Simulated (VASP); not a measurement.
# CmP (P-6m2) in VASP: further runs

CmP is run at these levels: PBE+U; tasks: single point, relaxation of shape and atoms at fixed volume.

All numbers are computed with VASP 6.6.1; they aren't measurements. Logs are shortened: lines on timing, memory, paths and dates and some standing lists are left out, and cuts for length are marked.

### 1 The cell of the first run

It takes space group P-6m2 (No. 187, hexagonal). The conventional cell has a = 3.997 Å, b = 3.997 Å, c = 3.630 Å, α = 90.00°, β = 90.00°, γ = 120.00°. Within 4.0 Å of Cm (site symmetry -6m2) lie 6 P at 2.94 Å and 8 Cm at 3.63 to 4.00 Å. P (site symmetry -6m2) has 6 Cm at 2.94 Å and 8 P at 3.63 to 4.00 Å within 4.0 Å.

### 2 Single point, PBE+U, collinear spin

INCAR reads:

```
ALGO     = Normal         # electronic algorithm
EDIFF    = 1E-7           # SCF threshold, eV
ENCUT    = 520            # plane-wave cutoff, eV
GGA      = PE             # functional
ISIF     = 2              # what is computed and relaxed
ISMEAR   = 0              # smearing method
ISPIN    = 2              # spin polarisation
LASPH    = T              # aspherical terms in the spheres
LCHARG   = F              # write CHGCAR
LDAU     = T              # DFT+U
LDAUJ    = 0 0          
LDAUL    = 3 -1           # shell
LDAUPRINT= 1            
LDAUTYPE = 2            
LDAUU    = 4 0            # U, eV
LMAXMIX  = 6              # l up to which the mixer works
LORBIT   = 11             # projections on sites
LREAL    = F              # projectors in reciprocal space
LWAVE    = F              # write WAVECAR
MAGMOM   = 7.53 0         # initial moments
NBANDS   = 22             # bands
NELM     = 150            # most SCF steps
PREC     = Accurate       # precision mode
SIGMA    = 0.05           # smearing width, eV
```

KPOINTS reads:

```
k-points
0
Gamma
  8 8 8
```

POSCAR reads:

```
CmP
1.0
    3.9966604399      0.0000000000      0.0000000000
   -1.9983302200      3.4612094712      0.0000000000
    0.0000000000      0.0000000000      3.6296172969
Cm P
1 1
Direct
    0.0000000000      0.0000000000      0.0000000000
    0.6666666667      0.3333333333      0.5000000000
```

Potentials or basis: VASP PAW PBE potentials, release 64 (Cm, P).

Started as:

```
cat potpaw_PBE.64/Cm/POTCAR potpaw_PBE.64/P/POTCAR > POTCAR
mpirun -np 1 vasp_std > vasp.out
```

OUTCAR:

```text
EDIFF = 1E-7
   ENCUT = 520
   GGA = PE
   ISIF = 2
   ISMEAR = 0
   ISPIN = 2
   LASPH = T
   LORBIT = 11
   LREAL = F
   NELM = 150
   PREC = Accurate

 ion  position               nearest neighbor table
   1  0.000  0.000  0.000-   2 2.94   2 2.94   2 2.94   2 2.94   2 2.94   2 2.94
   2  0.667  0.333  0.500-   1 2.94   1 2.94   1 2.94   1 2.94   1 2.94   1 2.94

  LATTYP: Found a hexagonal cell.
 ALAT       =     3.9966604399
 C/A-ratio  =     0.9081625401

  Lattice vectors:

 A1 = (   3.9966604399,   0.0000000000,   0.0000000000)
 A2 = (  -1.9983302200,   3.4612094712,   0.0000000000)
 A3 = (   0.0000000000,   0.0000000000,   3.6296172969)

Analysis of symmetry for initial positions (statically):
=====================================================================
 Subroutine PRICEL returns:
 Original cell was already a primitive cell.

 Routine SETGRP: Setting up the symmetry group for a
 hexagonal supercell.

 Subroutine GETGRP returns: Found 12 space group operations
 (whereof 12 operations were pure point group operations)
 out of a pool of 24 trial point group operations.

The static configuration has the point symmetry D_3h.

Analysis of symmetry for dynamics (positions and initial velocities):
=====================================================================
 Subroutine PRICEL returns:
 Original cell was already a primitive cell.

 Routine SETGRP: Setting up the symmetry group for a
 hexagonal supercell.

 Subroutine GETGRP returns: Found 12 space group operations
 (whereof 12 operations were pure point group operations)
 out of a pool of 24 trial point group operations.

The dynamic configuration has the point symmetry D_3h.

Analysis of structural, dynamic, and magnetic symmetry:
=====================================================================
 Subroutine PRICEL returns:
 Original cell was already a primitive cell.

 Routine SETGRP: Setting up the symmetry group for a
 hexagonal supercell.

 Subroutine GETGRP returns: Found 12 space group operations
 (whereof 12 operations were pure point group operations)
 out of a pool of 24 trial point group operations.

The overall configuration has the point symmetry D_3h.

 Subroutine INISYM returns: Found 12 space group operations
 (whereof 12 operations are pure point group operations),
 and found     1 'primitive' translations

----------------------------------------------------------------------------------------

                                     Primitive cell

  volume of cell :      50.2095

  direct lattice vectors                    reciprocal lattice vectors
     3.996660440  0.000000000  0.000000000     0.250208897  0.144458174  0.000000000
    -1.998330220  3.461209471  0.000000000     0.000000000  0.288916348  0.000000000
     0.000000000  0.000000000  3.629617297     0.000000000  0.000000000  0.275511140

  length of vectors
     3.996660440  3.996660440  3.629617297     0.288916348  0.288916348  0.275511140

  position of ions in fractional coordinates (direct lattice)
     0.000000000  0.000000000  0.000000000
     0.666666667  0.333333333  0.500000000

  ion indices of the primitive-cell ions
   primitive index   ion index
                 1           1
                 2           2

----------------------------------------------------------------------------------------

 KPOINTS: k-points

Automatic generation of k-mesh.
 Grid dimensions read from file:
 generate k-points for:    8    8    8

 Generating k-lattice:

[... 68 lines left out ...]
   ISYM   =      2    0-nonsym 1-usesym 2-fastsym
   POTIM  = 0.5000    time-step for ionic-motion
   TEBEG  =    0.0;   TEEND  =   0.0 temperature during run
   PSTRESS=    0.0 pullay stress
   NELECT =      23.0000    total number of electrons
   NUPDOWN=      -1.0000    fix difference up-down
   EMIN   =  10.00;   EMAX   =-10.00  energy-range for DOS
   EFERMI =   0.00;   METHOD = LEGACY
   ISMEAR =     0;   SIGMA  =   0.05  broadening in eV -4-tet -1-fermi 0-gaus
   EFERMI_NEDOS =   21; number of points for ismear=-14 and -15
   IALGO  =     38    algorithm
   IMIX   =      4    mixing-type and parameters
     AMIX     =   0.40;   BMIX     =  1.00
     AMIX_MAG =   1.60;   BMIX_MAG =  1.00
  volume/ion in A,a.u.               =      25.10       169.42
  Fermi-wavevector in a.u.,A,eV,Ry     =   1.261989  2.384813 21.668848  1.592615
  Thomas-Fermi vector in A             =   2.395420
   LORBIT       =     11    0 simple, 1 ext, 2 COOP (PROOUT), +10 PAW based schemes
 LDA+U is selected, type is set to LDAUTYPE =  2
   angular momentum for each species LDAUL =     3   -1
   U (eV)           for each species LDAUU =   4.0  0.0
   J (eV)           for each species LDAUJ =   0.0  0.0
   GGA     = PE    functional components
   LHFCALC =     F    Hartree Fock is set to
   AEXX    =    0.0000 exact exchange contribution
   IVDW    =     0    specifies the selected vdW correction
   LEPSILON=     F    determine dielectric tensor
   LRPA    =     F    only Hartree local field effects (RPA)
 spin polarized calculation
 Gauss-broadening in eV      SIGMA  =   0.05
  energy-cutoff  :      520.00
  volume of cell :       50.21
 maximum number of plane-waves:      1376
 NGX is ok and might be reduce to    30
   NGX = 15   NGY = 15   NGZ = 13

atom =   1  type =  1  l = 3

 onsite density matrix

spin component  1

  0.9885 -0.0000 -0.0000 -0.0000  0.0000  0.0000 -0.0000
 -0.0000  0.9913  0.0000  0.0000  0.0000  0.0000  0.0000
 -0.0000  0.0000  0.9892  0.0000 -0.0000 -0.0000 -0.0000
 -0.0000  0.0000  0.0000  0.9848 -0.0000 -0.0000  0.0000
  0.0000  0.0000 -0.0000 -0.0000  0.9892  0.0000 -0.0000
  0.0000  0.0000 -0.0000 -0.0000  0.0000  0.9913 -0.0000
 -0.0000  0.0000 -0.0000  0.0000 -0.0000 -0.0000  0.9885

spin component  2

  0.0048  0.0000 -0.0000 -0.0000  0.0000 -0.0000  0.0000
  0.0000  0.0194 -0.0000  0.0000 -0.0000 -0.0000 -0.0000
 -0.0000 -0.0000  0.0107 -0.0000 -0.0000  0.0000 -0.0000
 -0.0000  0.0000 -0.0000  0.0071  0.0000 -0.0000  0.0000
  0.0000 -0.0000 -0.0000  0.0000  0.0107 -0.0000 -0.0000
 -0.0000 -0.0000  0.0000 -0.0000 -0.0000  0.0194  0.0000
  0.0000 -0.0000 -0.0000  0.0000 -0.0000  0.0000  0.0066

 occupancies and eigenvectors

  o =  0.0048  v =  0.0000  0.0000  0.0000  0.0000  0.0000  0.0000  0.0000  1.0000 -0.0000  0.0000  0.0000 -0.0000  0.0000 -0.0000      0.0000  0.0000  0.0000  0.0000  0.0000  0.0000  0.0000  0.0000  0.0000  0.0000  0.0000  0.0000  0.0000  0.0000
  o =  0.0066  v =  0.0000  0.0000  0.0000  0.0000  0.0000  0.0000  0.0000 -0.0000 -0.0000 -0.0000  0.0000 -0.0000  0.0000 -1.0000      0.0000  0.0000  0.0000  0.0000  0.0000  0.0000  0.0000  0.0000  0.0000  0.0000  0.0000  0.0000  0.0000  0.0000
  o =  0.0071  v =  0.0000  0.0000  0.0000  0.0000  0.0000  0.0000  0.0000  0.0000  0.0000 -0.0000 -1.0000  0.0000 -0.0000 -0.0000      0.0000  0.0000  0.0000  0.0000  0.0000  0.0000  0.0000  0.0000  0.0000  0.0000  0.0000  0.0000  0.0000  0.0000
  o =  0.0107  v =  0.0000  0.0000  0.0000  0.0000  0.0000  0.0000  0.0000 -0.0000  0.0000  0.9305 -0.0000  0.3663  0.0000 -0.0000      0.0000  0.0000  0.0000  0.0000  0.0000  0.0000  0.0000  0.0000  0.0000  0.0000  0.0000  0.0000  0.0000  0.0000
  o =  0.0107  v =  0.0000  0.0000  0.0000  0.0000  0.0000  0.0000  0.0000 -0.0000  0.0000  0.3663 -0.0000 -0.9305 -0.0000  0.0000      0.0000  0.0000  0.0000  0.0000  0.0000  0.0000  0.0000  0.0000  0.0000  0.0000  0.0000  0.0000  0.0000  0.0000
  o =  0.0194  v =  0.0000  0.0000  0.0000  0.0000  0.0000  0.0000  0.0000 -0.0000  0.5842 -0.0000 -0.0000 -0.0000  0.8116 -0.0000      0.0000  0.0000  0.0000  0.0000  0.0000  0.0000  0.0000  0.0000  0.0000  0.0000  0.0000  0.0000  0.0000  0.0000
  o =  0.0194  v =  0.0000  0.0000  0.0000  0.0000  0.0000  0.0000  0.0000 -0.0000 -0.8116  0.0000 -0.0000  0.0000  0.5842  0.0000      0.0000  0.0000  0.0000  0.0000  0.0000  0.0000  0.0000  0.0000  0.0000  0.0000  0.0000  0.0000  0.0000  0.0000
  o =  0.9848  v =  0.0000  0.0000 -0.0000 -1.0000 -0.0000 -0.0000  0.0000  0.0000  0.0000  0.0000  0.0000  0.0000  0.0000  0.0000      0.0000  0.0000  0.0000  0.0000  0.0000  0.0000  0.0000  0.0000  0.0000  0.0000  0.0000  0.0000  0.0000  0.0000
  o =  0.9885  v = -0.0000 -0.0000 -0.0000 -0.0000 -0.0000  0.0000 -1.0000  0.0000  0.0000  0.0000  0.0000  0.0000  0.0000  0.0000      0.0000  0.0000  0.0000  0.0000  0.0000  0.0000  0.0000  0.0000  0.0000  0.0000  0.0000  0.0000  0.0000  0.0000
  o =  0.9885  v =  1.0000  0.0000  0.0000  0.0000 -0.0000 -0.0000 -0.0000  0.0000  0.0000  0.0000  0.0000  0.0000  0.0000  0.0000      0.0000  0.0000  0.0000  0.0000  0.0000  0.0000  0.0000  0.0000  0.0000  0.0000  0.0000  0.0000  0.0000  0.0000
  o =  0.9892  v = -0.0000  0.0000  0.9305 -0.0000  0.3662  0.0000 -0.0000  0.0000  0.0000  0.0000  0.0000  0.0000  0.0000  0.0000      0.0000  0.0000  0.0000  0.0000  0.0000  0.0000  0.0000  0.0000  0.0000  0.0000  0.0000  0.0000  0.0000  0.0000
  o =  0.9892  v =  0.0000 -0.0000 -0.3662 -0.0000  0.9305  0.0000 -0.0000  0.0000  0.0000  0.0000  0.0000  0.0000  0.0000  0.0000      0.0000  0.0000  0.0000  0.0000  0.0000  0.0000  0.0000  0.0000  0.0000  0.0000  0.0000  0.0000  0.0000  0.0000
  o =  0.9913  v =  0.0000 -0.1749 -0.0000 -0.0000 -0.0000  0.9846  0.0000  0.0000  0.0000  0.0000  0.0000  0.0000  0.0000  0.0000      0.0000  0.0000  0.0000  0.0000  0.0000  0.0000  0.0000  0.0000  0.0000  0.0000  0.0000  0.0000  0.0000  0.0000
  o =  0.9913  v = -0.0000  0.9846 -0.0000  0.0000  0.0000  0.1749 -0.0000  0.0000  0.0000  0.0000  0.0000  0.0000  0.0000  0.0000      0.0000  0.0000  0.0000  0.0000  0.0000  0.0000  0.0000  0.0000  0.0000  0.0000  0.0000  0.0000  0.0000  0.0000

 number of electron      23.0000002 magnetization       7.0276962

 Free energy of the ion-electron system (eV)
  ---------------------------------------------------
  ext. energy  EPLUGINS =         0.00000000
  ---------------------------------------------------
  free energy    TOTEN  =       -24.90231878 eV

  energy without entropy =      -24.90220591  energy(sigma->0) =      -24.90226234

 E-fermi :   7.6225     XC(G=0): -10.3802

 val. band max:        7.5468611679   @ k =   0.1250   0.1250   0.0000
 cond. band min:       7.6358469279   @ k =   0.5000   0.0000   0.0000
 fundamental gap:      0.0889857600
 Fermi energy:         7.6225198049

 spin component 1

 k-point     1 :       0.0000    0.0000    0.0000
  band No.  band energies     occupation
      1     -44.1812      1.00000
      2     -13.8893      1.00000
      3     -13.8893      1.00000
      4     -13.6845      1.00000
      5      -2.7488      1.00000
      6       2.9784      1.00000
[... 1193 lines left out ...]
     21      16.1189      0.00000
     22      17.5769      0.00000

 [... further k-points ...]
[... 5 lines left out ...]
  --------------------------------------------------------------------------------------
  -------------------------------------------------------------------------------------
  Total       -0.0374451     -0.0374451     -0.0442646      0.0000000      0.0000000      0.0000000
  in kB       -1.1948681     -1.1948681     -1.4124778      0.0000000      0.0000000      0.0000000
  external PRESSURE =      -1.2674047 kB  Pullay stress =       0.0000000 kB

 VOLUME and BASIS-vectors are now :
 -----------------------------------------------------------------------------
  energy-cutoff  :      520.00
  volume of cell :       50.21
      direct lattice vectors                 reciprocal lattice vectors
     3.996660440  0.000000000  0.000000000     0.250208897  0.144458174  0.000000000
    -1.998330220  3.461209471  0.000000000     0.000000000  0.288916348  0.000000000
     0.000000000  0.000000000  3.629617297     0.000000000  0.000000000  0.275511140

 POSITION                                       TOTAL-FORCE (eV/Angst)
 -----------------------------------------------------------------------------------
      0.00000      0.00000      0.00000        -0.000000      0.000000      0.000000
      1.99833      1.15374      1.81481         0.000000      0.000000      0.000000
 -----------------------------------------------------------------------------------
    total drift:                               -0.000000      0.000000      0.000000

  FREE ENERGIE OF THE ION-ELECTRON SYSTEM (eV)
  ---------------------------------------------------
  free  energy   TOTEN  =       -24.9023187775 eV

  energy  without entropy=      -24.9022059078  energy(sigma->0) =      -24.90226234

 total charge

# of ion       s       p       d       f       tot
--------------------------------------------------
    1        2.168   6.248   0.741   6.984  16.140
    2        1.029   1.517   0.000   0.000   2.546
--------------------------------------------------
tot          3.196   7.765   0.741   6.984  18.686

 magnetization (x)

# of ion       s       p       d       f       tot
--------------------------------------------------
    1        0.026  -0.098   0.163   6.830   6.921
    2       -0.012  -0.101   0.000   0.000  -0.114
--------------------------------------------------
tot          0.014  -0.199   0.163   6.830   6.808
```

It took 66 s on 1 thread of Intel Xeon 6975P-C (Granite Rapids), shared host; peak memory 0.26 GiB.

Results:

```
Free energy                                           : -24.9023 eV
Pressure                                              : -0.1 GPa
Band gap on the k mesh                                : zero (filled and empty bands overlap)
Net moment                                            : 7.03 μB per cell
Site moments                                          : Cm +6.92; P -0.11 μB
Valence electrons inside the program's atomic spheres : Cm 16.14; P 2.55
```

Eigenvalues of the final occupation matrices:
```csv
site,spin,trace,eigenvalues
site 1 f,1,6.92,0.98 0.99 0.99 0.99 0.99 0.99 0.99
site 1 f,2,0.08,0.00 0.01 0.01 0.01 0.01 0.02 0.02
```

Caveat: the magnetic or orbital state may not be the lowest; spin-orbit coupling is left out, which moves the levels of the heavy elements; the U is typed as a test and isn't derived for this compound.

### 3 Relaxation of shape and atoms at fixed volume, PBE+U, collinear spin

INCAR reads:

```
PREC     = Accurate       # precision mode
ENCUT    = 600            # plane-wave cutoff, eV
EDIFF    = 1E-6           # SCF threshold, eV
ISMEAR   = 0              # smearing method
SIGMA    = 0.05           # smearing width, eV
LREAL    = False          # projectors in reciprocal space
LASPH    = True           # aspherical terms in the spheres
NELM     = 150            # most SCF steps
ALGO     = Normal         # electronic algorithm
ISIF     = 4              # what is computed and relaxed
LWAVE    = False          # write WAVECAR
LCHARG   = False          # write CHGCAR
ISPIN    = 2              # spin polarisation
MAGMOM   = 7.53 0         # initial moments
LORBIT   = 11             # projections on sites
LMAXMIX  = 6              # l up to which the mixer works
LDAU     = True           # DFT+U
LDAUTYPE = 2            
LDAUL    = 3 -1           # shell
LDAUU    = 4 0            # U, eV
LDAUJ    = 0 0          
LDAUPRINT= 1            
GGA      = PE             # functional
IBRION   = 2              # ionic algorithm
NSW      = 60             # ionic steps
EDIFFG   = -0.01          # ionic threshold
```

KPOINTS reads:

```
regular mesh
0
Gamma
  8 8 8
```

POSCAR is that of step 2.

Potentials or basis: VASP PAW PBE potentials, release 64 (Cm, P).

Started as:

```
cat potpaw_PBE.64/Cm/POTCAR potpaw_PBE.64/P/POTCAR > POTCAR
mpirun -np 1 vasp_std > vasp.out
```

It took 66 s on 1 thread of Intel Xeon 6975P-C (Granite Rapids), shared host; peak memory 0.29 GiB.

It converged, with:

- Free energy: -24.9041 eV
- Pressure after relaxing: 0.0 GPa
- Band gap on the k mesh: zero (filled and empty bands overlap)
- Net moment: 7.03 μB per cell
- Site moments: Cm +6.92; P -0.11 μB
- Valence electrons inside the program's atomic spheres: Cm 16.14; P 2.55

Final structure:
```cif
data_structure
_symmetry_space_group_name_H-M 'P 1'
_symmetry_Int_Tables_number 1
_cell_length_a 3.9967
_cell_length_b 3.9967
_cell_length_c 3.6296
_cell_angle_alpha 90.000
_cell_angle_beta 90.000
_cell_angle_gamma 120.000
_cell_volume 50.21
loop_
_atom_site_label
_atom_site_type_symbol
_atom_site_fract_x
_atom_site_fract_y
_atom_site_fract_z
_atom_site_occupancy
Cm1 Cm 0.00000 0.00000 0.00000 1
P1 P 0.66667 0.33333 0.50000 1
```

Levels at points of the mesh, in eV from the Fermi level:
Spin up:
| k point | band 12 | band 13 | band 14 | band 15 | band 16 | band 17 | band 18 | band 19 |
| --- | --- | --- | --- | --- | --- | --- | --- | --- |
| (0.00, 0.00, 0.00) | -4.41 | -1.22 | -1.22 | -0.62 | 1.02 | 2.48 | 4.55 | 4.55 |
| (0.50, 0.00, 0.00) | -4.31 | -3.88 | -0.58 | -0.38 | 0.01 | 3.79 | 4.50 | 4.93 |
| (0.00, 0.00, 0.50) | -4.34 | -4.31 | -0.44 | -0.44 | 1.58 | 1.58 | 3.75 | 3.75 |
| (0.50, 0.00, 0.50) | -4.34 | -3.08 | -1.95 | -1.85 | 1.28 | 4.67 | 4.96 | 5.26 |
Spin down:
```csv
k point,band 6,band 7,band 8,band 9,band 10,band 11
"(0.00, 0.00, 0.00)",-1.02,-1.02,0.38,0.42,1.93,2.97
"(0.50, 0.00, 0.00)",-3.66,-0.64,-0.42,0.55,2.82,3.02
"(0.00, 0.00, 0.50)",-4.54,-0.68,-0.68,2.63,2.63,2.66
"(0.50, 0.00, 0.50)",-2.82,-1.94,-1.67,2.00,2.98,3.04
```

Eigenvalues of the final occupation matrices:
```tsv
site	spin	trace	eigenvalues
site 1 f	1	6.92	0.98 0.99 0.99 0.99 0.99 0.99 0.99
site 1 f	2	0.08	0.00 0.01 0.01 0.01 0.01 0.02 0.02
```

Caveat: the magnetic or orbital state may not be the lowest; spin-orbit coupling is left out, which moves the levels of the heavy elements; the U is typed as a test and isn't derived for this compound.

The gap in the log of VASP goes by the Fermi energy; the results here count the filled bands.